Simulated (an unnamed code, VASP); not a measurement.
## AlNi2: VASP beside the unnamed code

```
Al Ni
1.0
     3.97400    0.00000    0.00000
    -1.98700    3.44159    0.00000
     0.00000    0.00000    4.90426
Al Ni
2 4
Direct
  0.33333 0.66667 0.18987
  0.66667 0.33333 0.81013
  0.33333 0.66667 0.68511
  0.66667 0.33333 0.31489
  0.00000 0.00000 0.50000
  0.00000 0.00000 0.00000
```

Alike in both runs: task single point; functional r2SCAN; k mesh 6 × 6 × 4; occupations gaussian, width 0.1 eV; no spin polarisation.

```csv
,VASP,unnamed code
version,VASP 6.6.1,unnamed code
potentials or method,"VASP PAW PBE potentials, release 64 (Al, Ni)","scalar-relativistic, plane waves, PAW"
plane-wave cutoff (eV),520,500
valence electrons in the cell,46,78
```

```tsv
	VASP	unnamed code	unnamed code less VASP
gap on the k mesh at the Fermi level (eV)	none	none	-
pressure (GPa)	0.7	0.7	-0.03
traceless stress, the component that is largest in VASP (GPa)	0.18	0.18	-0.003
rms of the force components (eV/Å)	0.005	0.004	-0.0014
```

VASP's potentials were made for PBE, not for r2SCAN. Atom by atom the forces differ by 0.003 eV/Å (rms over components). A gap of «none» marks a metal or a gap that the smearing closes. VASP's potentials hold 46 valence electrons a cell and the unnamed code's 78, so a difference there can come from the potentials and not from the codes.

Run times:

|  | VASP | unnamed code |
| --- | --- | --- |
| wall time | not given | 10 s |
| run on | 1 core | 1 thread |
| processor | Intel Xeon 8259CL | Intel Xeon Platinum 8488C (Sapphire Rapids) |
| launch command | `mpirun -np 1 vasp_std > vasp.out` | `dft run input.yaml --threads 1 --pin off --max-ram 2560MiB --backend cpu --events-out ev --progress --plain --runs-dir out` |

Each time is that of a single run on a host shared with other jobs, which can slow it. A run may also have computed things that aren't shown. The unnamed code was a development build.
